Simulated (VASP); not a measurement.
# Ti (P6_3/mmc) in VASP: vibrations by perturbation theory with PBEsol

Aim: the vibrations by perturbation theory of Ti with PBEsol.

All numbers are computed with VASP 6.6.1; they aren't measurements. Logs are shortened: lines on timing, memory, paths and dates and some standing lists are left out, and cuts for length are marked.

## Step 1: The cell of the first run

It takes space group P6_3/mmc (No. 194, hexagonal). Conventional cell: a = 2.902 Å, b = 2.902 Å, c = 4.602 Å, α = 90.00°, β = 90.00°, γ = 120.00°. Ti (site symmetry -6m2) has 12 Ti at 2.85 to 2.90 Å within 3.8 Å.

## Step 2: Vibrations by perturbation theory, PBEsol

INCAR

```
SYSTEM = Ti
  PREC = Accurate
  ENCUT = 520
  EDIFF = 1E-8
  ISMEAR = -1
  SIGMA = 0.15
  LREAL = .FALSE.
  LASPH = .TRUE.
  NELM = 80
  ALGO = Normal
  ISIF = 2
  LWAVE = .FALSE.
  LCHARG = .FALSE.
  GGA = PS
  IBRION = 8
  NSW = 1
```

KPOINTS

```
Automatic mesh
0
G
  18 18 10
  0 0 0
```

POSCAR

```
Ti
1.0
    2.9021965294      0.0000000000      0.0000000000
   -1.4510982647      2.5133759213      0.0000000000
    0.0000000000      0.0000000000      4.6020443162
Ti
2
Direct
    0.3333333333      0.6666666667      0.2500000000
    0.6666666667      0.3333333333      0.7500000000
```

Potentials or basis: VASP PAW PBE potentials, release 64 (Ti_sv).

Command:

```sh
cat potpaw_PBE.64/Ti_sv/POTCAR > POTCAR
mpirun -np 1 vasp_std > vasp.out
```

OUTCAR:

```text
SYSTEM = Ti
   PREC = Accurate
   ENCUT = 520
   EDIFF = 1E-8
   ISMEAR = -1
   LREAL = .FALSE.
   LASPH = .TRUE.
   NELM = 80
   ISIF = 2
   GGA = PS
   IBRION = 8
   NSW = 1

 ion  position               nearest neighbor table
   1  0.333  0.667  0.250-   2 2.85   2 2.85   2 2.85   2 2.85   2 2.85   2 2.85
   2  0.667  0.333  0.750-   1 2.85   1 2.85   1 2.85   1 2.85   1 2.85   1 2.85

  LATTYP: Found a hexagonal cell.
 ALAT       =     2.9021965294
 C/A-ratio  =     1.5857107779

  Lattice vectors:

 A1 = (   2.9021965294,   0.0000000000,   0.0000000000)
 A2 = (  -1.4510982647,   2.5133759213,   0.0000000000)
 A3 = (   0.0000000000,   0.0000000000,   4.6020443162)

Analysis of symmetry for initial positions (statically):
=====================================================================
 Subroutine PRICEL returns:
 Original cell was already a primitive cell.

 Routine SETGRP: Setting up the symmetry group for a
 hexagonal supercell.

 Subroutine GETGRP returns: Found 24 space group operations
 (whereof 12 operations were pure point group operations)
 out of a pool of 24 trial point group operations.

The static configuration has the point symmetry D_3d.
 The point group associated with its full space group is D_6h.

Analysis of symmetry for dynamics (positions and initial velocities):
=====================================================================
 Subroutine PRICEL returns:
 Original cell was already a primitive cell.

 Routine SETGRP: Setting up the symmetry group for a
 hexagonal supercell.

 Subroutine GETGRP returns: Found 24 space group operations
 (whereof 12 operations were pure point group operations)
 out of a pool of 24 trial point group operations.

The dynamic configuration has the point symmetry D_3d.
 The point group associated with its full space group is D_6h.

 Subroutine INISYM returns: Found 24 space group operations
 (whereof 12 operations are pure point group operations),
 and found     1 'primitive' translations

----------------------------------------------------------------------------------------

                                     Primitive cell

  volume of cell :      33.5687

  direct lattice vectors                    reciprocal lattice vectors
     2.902196529  0.000000000  0.000000000     0.344566603  0.198935621  0.000000000
    -1.451098265  2.513375921  0.000000000     0.000000000  0.397871242  0.000000000
     0.000000000  0.000000000  4.602044316     0.000000000  0.000000000  0.217294735

  length of vectors
     2.902196529  2.902196529  4.602044316     0.397871242  0.397871242  0.217294735

  position of ions in fractional coordinates (direct lattice)
     0.333333333  0.666666667  0.250000000
     0.666666667  0.333333333  0.750000000

  ion indices of the primitive-cell ions
   primitive index   ion index
                 1           1
                 2           2

----------------------------------------------------------------------------------------

 KPOINTS: Automatic mesh

Automatic generation of k-mesh.
 Grid dimensions read from file:
 generate k-points for:   18   18   10

 Generating k-lattice:

  Cartesian coordinates                     Fractional coordinates (reciprocal lattice)
     0.019142589  0.011051979  0.000000000     0.055555556  0.000000000  0.000000000
     0.000000000  0.022103958  0.000000000     0.000000000  0.055555556  0.000000000
[... 84 lines left out ...]
   LHFCALC =     F    Hartree Fock is set to
   AEXX    =    0.0000 exact exchange contribution
   IVDW    =     0    specifies the selected vdW correction
   LEPSILON=     F    determine dielectric tensor
   LRPA    =     F    only Hartree local field effects (RPA)
 non-spin polarized calculation
  energy-cutoff  :      520.00
  volume of cell :       33.57
 maximum number of plane-waves:       929
 NGX is ok and might be reduce to    24

--------------------------------------- Ionic step        1  -------------------------------------------

 number of electron      23.9999999 magnetization

 Free energy of the ion-electron system (eV)
  ---------------------------------------------------
  ext. energy  EPLUGINS =         0.00000000
  ---------------------------------------------------
  free energy    TOTEN  =       -16.76276211 eV

  energy without entropy =      -16.57888004  energy(sigma->0) =      -16.67082107

 E-fermi :   8.5305     XC(G=0): -11.7985

 val. band max:        8.5302135865   @ k =   0.2778   0.2778   0.3000
 cond. band min:       8.5406867653   @ k =   0.3333   0.3333   0.3000
 fundamental gap:      0.0104731789
 Fermi energy:         8.5304932530

 k-point     1 :       0.0000    0.0000    0.0000
  band No.  band energies     occupation
      1     -47.9792      2.00000
      2     -47.8195      2.00000
      3     -24.7008      2.00000
      4     -23.9955      2.00000
      5     -23.9955      2.00000
      6     -23.8988      2.00000
[... 433 lines left out ...]
      3     -24.5018      2.00000
      4     -24.3682      2.00000
      5     -24.3542      2.00000
      6     -24.1843      2.00000
[... 8 lines left out ...]
     15       9.7945      0.00044
     16      11.8419      0.00000

 [... further k-points ...]

------------------------ aborting loop because EDIFF is reached ----------------------------------------

  FORCE on cell =-STRESS in cart. coord.  units (eV):
  Direction    XX          YY          ZZ          XY          YZ          ZX
  --------------------------------------------------------------------------------------
  -------------------------------------------------------------------------------------
  Total       -0.0617105     -0.0617105     -0.0605215     -0.0000000     -0.0000000      0.0000000
  in kB       -2.9453352     -2.9453352     -2.8885835     -0.0000000     -0.0000000      0.0000000
  external PRESSURE =      -2.9264180 kB  Pullay stress =       0.0000000 kB

 VOLUME and BASIS-vectors are now :
 -----------------------------------------------------------------------------
  energy-cutoff  :      520.00
  volume of cell :       33.57
      direct lattice vectors                 reciprocal lattice vectors
     2.902196529  0.000000000  0.000000000     0.344566603  0.198935621  0.000000000
    -1.451098265  2.513375921  0.000000000     0.000000000  0.397871242  0.000000000
     0.000000000  0.000000000  4.602044316     0.000000000  0.000000000  0.217294735

 POSITION                                       TOTAL-FORCE (eV/Angst)
 -----------------------------------------------------------------------------------
     -0.00000      1.67558      1.15051        -0.000000      0.000000      0.000000
      1.45110      0.83779      3.45153         0.000000     -0.000000      0.000000
 -----------------------------------------------------------------------------------
    total drift:                               -0.000000      0.000000     -0.000000

  FREE ENERGIE OF THE ION-ELECTRON SYSTEM (eV)
  ---------------------------------------------------
  free  energy   TOTEN  =       -16.7627621076 eV

  energy  without entropy=      -16.5788800404  energy(sigma->0) =      -16.67082107

[... ionic steps 2 to 3 ...]

--------------------------------------- Ionic step        4  -------------------------------------------

------------------------ aborting loop because EDIFF is reached ----------------------------------------

[... ionic steps 5 to 5 ...]

--------------------------------------- Ionic step        6  -------------------------------------------

 Free energy of the ion-electron system (eV)
  ---------------------------------------------------
  ---------------------------------------------------
  free energy    TOTEN  =        -0.64213007 eV

  energy without entropy =       -0.64213007

------------------------ aborting loop because EDIFF is reached ----------------------------------------

 INTERNAL STRAIN TENSOR  FOR ION    1  DIRECTION 3   (eV/Angst):
 -----------------------------------------------------------------------------
    -0.01594  0.00000  0.00000
     0.00000 -0.01594 -0.00000
     0.00000 -0.00000  0.02905

 INTERNAL STRAIN TENSOR FOR ION    2 for displacements in x,y,z  (eV/Angst):
          X           Y           Z          XY          YZ          ZX
  --------------------------------------------------------------------------------
  x     0.00000     0.00000     0.00000     2.41529     0.00000     0.00000
  y     2.41529    -2.41529     0.00000    -0.00000     0.00000     0.00000
  z     0.00000     0.00000     0.00000     0.00000    -0.00000     0.00000

 SECOND DERIVATIVES (NOT SYMMETRIZED)
 ------------------------------------
               1X          1Y          1Z          2X          2Y          2Z
  1X    -1.046131    0.000000    0.000000    1.046131    0.000000    0.000000
  1Y     0.000000   -1.046131    0.000000    0.000000    1.046131    0.000000
  1Z    -0.000000    0.000000   -3.793601    0.000000    0.000000    3.793601
  2X     1.046131    0.000000    0.000000   -1.046131    0.000000    0.000000
  2Y     0.000000    1.046131    0.000000    0.000000   -1.046131    0.000000
  2Z     0.000000    0.000000    3.793601   -0.000000    0.000000   -3.793601

 Eigenvectors and eigenvalues of the dynamical matrix
 ----------------------------------------------------

   1 f  =    6.223211 THz    39.101585 2PiTHz  207.583961 cm-1    25.737119 meV
             X         Y         Z           dx          dy          dz
     -0.000000  1.675584  1.150511    -0.000000    0.000000   -0.707107
      1.451098  0.837792  3.451533     0.000000    0.000000    0.707107
[... 16 lines left out ...]
   5 f  =    0.000000 THz     0.000000 2PiTHz    0.000000 cm-1     0.000000 meV
             X         Y         Z           dx          dy          dz
     -0.000000  1.675584  1.150511     0.000000    0.000000    0.707107
      1.451098  0.837792  3.451533    -0.000000    0.000000    0.707107

   6 f/i=    0.000000 THz     0.000000 2PiTHz    0.000002 cm-1     0.000000 meV
             X         Y         Z           dx          dy          dz
     -0.000000  1.675584  1.150511     0.702364   -0.081758    0.000000
      1.451098  0.837792  3.451533     0.702364   -0.081758    0.000000

--------------------------------------------------------------------------------------------------------

 ELASTIC MODULI CONTR FROM IONIC RELAXATION (kBar)
 Direction    XX          YY          ZZ          XY          YZ          ZX
 --------------------------------------------------------------------------------
 XX        -266.1499    266.1499     -0.0000     -0.0000      0.0000      0.0000
 YY         266.1499   -266.1499      0.0000      0.0000     -0.0000      0.0000
 ZZ          -0.0000      0.0000     -0.0000      0.0000      0.0000      0.0000
 XY          -0.0000      0.0000      0.0000   -266.1499     -0.0000      0.0000
 YZ           0.0000     -0.0000      0.0000     -0.0000     -0.0000      0.0000
 ZX           0.0000      0.0000      0.0000      0.0000      0.0000      0.0000
 --------------------------------------------------------------------------------
```

Wall time 23 min (1 thread of Intel Xeon Platinum 8259CL at 2.50GHz (Skylake/Cascade Lake), shared host); peak memory 1 GiB.

Results:

```yaml
Highest_phonon_frequency_at_Γ: 208 cm⁻¹
```

Phonon frequencies in cm⁻¹ (negative: imaginary):
```
              q point        frequencies
(0.000, 0.000, 0.000)  0 0 0 109 109 208
```

Caveat: the PAW data sets were made with another functional, which shifts forces and pressure a little.
